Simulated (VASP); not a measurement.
Set up this calculation in VASP 6.6.1, as the native input.

```yaml
Task: single point
Functional: LDA
Potentials_or_basis: VASP PAW LDA potentials, release 64 (Zr_sv, S)
Cutoff: 520 eV
k_mesh: 16 × 16 × 16
Occupations: gaussian, width 0.15 eV
Spin: collinear spin
Starting_moments: "[0.5, 0.0] μB"
Fixed_moment: 0.5 μB
Dipole_correction: no
Further_INCAR_settings: ALGO = Normal; EDIFF = 1e-06; NBANDS = 20
```

The structure of ZrS lies in POSCAR:

```
ZrS
1.0
    0.0000000000      2.4459881587      2.4459881587
    2.4459881587      0.0000000000      2.4459881587
    2.4459881587      2.4459881587      0.0000000000
Zr S
1 1
Direct
    0.0000000000      0.0000000000      0.0000000000
    0.5000000000      0.5000000000      0.5000000000
```

These files were run (other wordings do the same):

INCAR

```
SYSTEM = ZrS
PREC = Accurate
ENCUT = 520
EDIFF = 1E-6
ISMEAR = 0
SIGMA = 0.15
LREAL = .False.
LASPH = .True.
NELM = 150
ALGO = Normal
ISIF = 2
LWAVE = .False.
LCHARG = .False.
ISPIN = 2
MAGMOM = 0.5 0
LORBIT = 11
NUPDOWN = 0.5
LMAXMIX = 4
GGA = CA
NBANDS = 20
```

KPOINTS

```
regular mesh
0
Gamma
  16 16 16
  0 0 0
```

Potentials or basis: VASP PAW LDA potentials, release 64 (Zr_sv, S).

Run with:

```sh
$ cat potpaw_LDA.64/Zr_sv/POTCAR potpaw_LDA.64/S/POTCAR > POTCAR
$ mpirun -np 1 vasp_std > vasp.out
```

It gave:

```json
{
  "Pressure": "32.2 GPa",
  "Net moment": "0.50 μB per cell",
  "Site moments": "Zr +0.28; S +0.03 μB",
  "Valence electrons inside the program's atomic spheres": "Zr 10.18; S 3.88"
}
```

Caveat: the cell stands under pressure; the total moment is fixed, so each spin has its own Fermi level and the state may be an excited one.

Wall time 90 s on 1 thread of Oxide Virtual Turin-like Processor (shared host), peak memory 0.21 GiB.
